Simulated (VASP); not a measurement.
Wanted: the native input for a VASP 6.6.1 run.

* Task: single point
* Functional: PBE
* Potentials or basis: VASP PAW PBE potentials, release 64 (Be, Cd, S)
* Cutoff: 600 eV
* k mesh: 2 × 2 × 2
* Occupations: gaussian, width 0.15 eV
* Spin: no spin polarisation
* Dipole correction: no
* Further INCAR settings: ALGO = Normal; EDIFF = 1e-06; NBANDS = 31

The structure of Be3CdS4 lies in POSCAR:

```
Be3CdS4
1.0
    5.1712460845      0.0000000000      0.0000000000
    0.0000000000      5.1712460845      0.0000000000
    0.0000000000      0.0000000000      5.1712460845
Be Cd S
3 1 4
Direct
    0.0000000000      0.5000000000      0.5000000000
    0.5000000000      0.5000000000      0.0000000000
    0.5000000000      0.0000000000      0.5000000000
    0.0000000000      0.0000000000      0.0000000000
    0.7252403159      0.7252403159      0.2747596841
    0.7252403159      0.2747596841      0.7252403159
    0.2747596841      0.7252403159      0.7252403159
    0.2747596841      0.2747596841      0.2747596841
```

The cell was generated, and may not be a known phase.

These files were run (other wordings do the same):

INCAR

```
  ALGO = Normal
  EDIFF = 1E-6
  ENCUT = 600
  GGA = PE
  GGA_COMPAT = False
  ISIF = 2
  ISMEAR = 0
  LASPH = True
  LCHARG = False
  LREAL = False
  LWAVE = False
  NBANDS = 31
  NELM = 120
  PREC = Accurate
  SIGMA = 0.15
```

KPOINTS

```
k-points
0
Gamma
  2 2 2
```

Potentials or basis: VASP PAW PBE potentials, release 64 (Be, Cd, S).

Run with:

```bash
$ cat potpaw_PBE.64/Be/POTCAR potpaw_PBE.64/Cd/POTCAR potpaw_PBE.64/S/POTCAR > POTCAR
$ mpirun -np 1 vasp_std > vasp.out
```

It gave:

The pressure is -0.5 GPa, the largest force is 0.028 eV/Å and the band gap on the k mesh is 3.26 eV.

Caveat: the k points lie up to 0.61 Å⁻¹ apart.

Run time: 27 s on 1 thread of Intel(R) Xeon(R) Processor (Emerald Rapids), with other jobs on the host, peak memory 0.25 GiB.
